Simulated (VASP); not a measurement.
The system is YN.

```
Y N
1.0
     0.00000    2.40554    2.40554
     2.40554    0.00000    2.40554
     2.40554    2.40554    0.00000
Y N
1 1
Direct
  0.00000 0.00000 0.00000
  0.50000 0.50000 0.50000
```

Base run:

| Property | Result |
| --- | --- |
| Program | VASP 6.6.1 |
| Functional | PBEsol |
| Potentials or basis | VASP PAW PBE potentials, release 64 (Y_sv, N) |
| Cutoff | 600 eV |
| k mesh | 9 × 9 × 9 |
| Occupations | fermi-dirac, width 0.05 eV |
| Spin | no spin polarisation |

Its results: band gap on the k mesh 0.08 eV (least direct gap 0.45 eV); pressure 4.9 GPa.

**Question.** The run is repeated on the same cell with these changes: functional from PBEsol to LDA; potentials or basis from VASP PAW PBE potentials, release 64 (Y_sv, N) to VASP PAW LDA potentials, release 64 (Y_sv, N). What comes out?

**Answer.** Band gap on the k mesh 0.06 eV (least direct gap 0.42 eV); pressure 1.2 GPa.

Caveats: an odd mesh through Γ misses points on the zone boundary, where band edges can lie; the cell stands under pressure (at least some runs); the PAW data sets were made with another functional, which shifts forces and pressure a little (at least some runs).

Wall-clock times with 2 atoms in the input: PBEsol single point, 28 s; LDA single point, 29 s. They ran on one MPI rank of Intel Xeon 8259CL. Launch command: `mpirun -np 1 vasp_std > vasp.out`. The times give a sense of scale, and aren't a controlled comparison. The hosts were shared, so the times are rough.
